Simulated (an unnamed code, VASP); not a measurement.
**One calculation of Al5BAs6, two programs**

INCAR

```
  PREC = Accurate
  ENCUT = 600
  EDIFF = 1E-6
  ISMEAR = 0
  SIGMA = 0.02
  LREAL = False
  LASPH = True
  NELM = 100
  ALGO = Normal
  ISIF = 3
  LWAVE = False
  LCHARG = False
  GGA = PE
  IBRION = 2
  NSW = 100
  EDIFFG = -0.01
```

File KPOINTS:

```
regular mesh
0
Gamma
  6 6 4
```

Contents of POSCAR:

```
Al5BAs6
1.0
    6.8129525000      0.0000000000      0.0000000000
   -3.4064763000      5.9001900000      0.0000000000
    0.0000000000      0.0000000000      6.4691813000
Al B As
5 1 6
Direct
    0.6666667000      0.3333333000      0.0019230000
    0.3333333000      0.6666667000      0.0019230000
    0.0000000000      0.3199140000      0.5005280000
    0.6800860000      0.6800860000      0.5005280000
    0.3199140000      0.0000000000      0.5005280000
    0.0000000000      0.0000000000      0.9984710000
    0.6666667000      0.3333333000      0.3839930000
    0.3333333000      0.6666667000      0.3839930000
    0.0000000000      0.0000000000      0.3281090000
    0.0000000000      0.2942540000      0.8853350000
    0.7057460000      0.7057460000      0.8853350000
    0.2942540000      0.0000000000      0.8853350000
```

Input for the unnamed code:

```yaml
crystal:
  lattice:
    - [6.8129525, 0.0, 0.0]
    - [-3.4064763, 5.90019, 0.0]
    - [0.0, 0.0, 6.4691813]
  atoms:
    - { symbol: Al, position: [0.6666667, 0.3333333, 0.001923] }
    - { symbol: Al, position: [0.3333333, 0.6666667, 0.001923] }
    - { symbol: Al, position: [0.0, 0.319914, 0.500528] }
    - { symbol: Al, position: [0.680086, 0.680086, 0.500528] }
    - { symbol: Al, position: [0.319914, 0.0, 0.500528] }
    - { symbol: B, position: [0.0, 0.0, 0.998471] }
    - { symbol: As, position: [0.6666667, 0.3333333, 0.383993] }
    - { symbol: As, position: [0.3333333, 0.6666667, 0.383993] }
    - { symbol: As, position: [0.0, 0.0, 0.328109] }
    - { symbol: As, position: [0.0, 0.294254, 0.885335] }
    - { symbol: As, position: [0.705746, 0.705746, 0.885335] }
    - { symbol: As, position: [0.294254, 0.0, 0.885335] }
basis:
  ecutwfc: 420
kpoints:
  mp_grid: { grid: [6, 6, 4] }
hamiltonian:
  xc: pbe
scf:
  occupations: { method: gaussian, width: 0.02 }
output:
  forces: true
  stress: true
  eigenvalues: true
relax:
  adjacent_minimum: "off"
  f_tol: 0.01
  max_steps: 80
  cell: { stress_tol: 0.05 }
```

Alike in both runs: task relaxation of cell and atoms; functional PBE; k mesh 6 × 6 × 4; occupations gaussian, width 0.02 eV; no spin polarisation.

|  | VASP | unnamed code |
| --- | --- | --- |
| version | VASP 6.6.1 | unnamed code |
| potentials or method | VASP PAW PBE potentials, release 64 (Al, B, As) | scalar-relativistic, plane waves, PAW |
| plane-wave cutoff (eV) | 600 | 420 |
| valence electrons in the cell | 48 | 108 |

```tsv
	VASP	unnamed code	unnamed code less VASP
gap on the k mesh at the Fermi level, each at its own relaxed structure (eV)	1.21	1.22	+0.008
relaxed volume (Å³/atom)	21.72	21.67	-0.054
relaxed length of the cell vector where the two differ most in proportion (Å)	6.475	6.469	-0.0058
```

VASP's potentials hold 48 valence electrons a cell and the unnamed code's 108, so a difference there can come from the potentials and not from the codes.

Time and hardware:

|  | unnamed code | VASP |
| --- | --- | --- |
| wall time | 15 s | not given |
| run on | 4 threads | 1 core |
| processor | Intel Xeon Platinum 8375C (Ice Lake) | Intel Xeon 6975P-C (Granite Rapids) |
| launch command | `dft run input.yaml --threads 4 --pin off --max-ram 8192MiB --backend cpu --events-out ev --progress --plain --runs-dir out` | `mpirun -np 1 vasp_std > vasp.out` |

Each time is that of a single run on a host shared with other jobs, which can slow it. The unnamed code's time covers its whole relaxation, of 2 steps. The unnamed code was a development build.
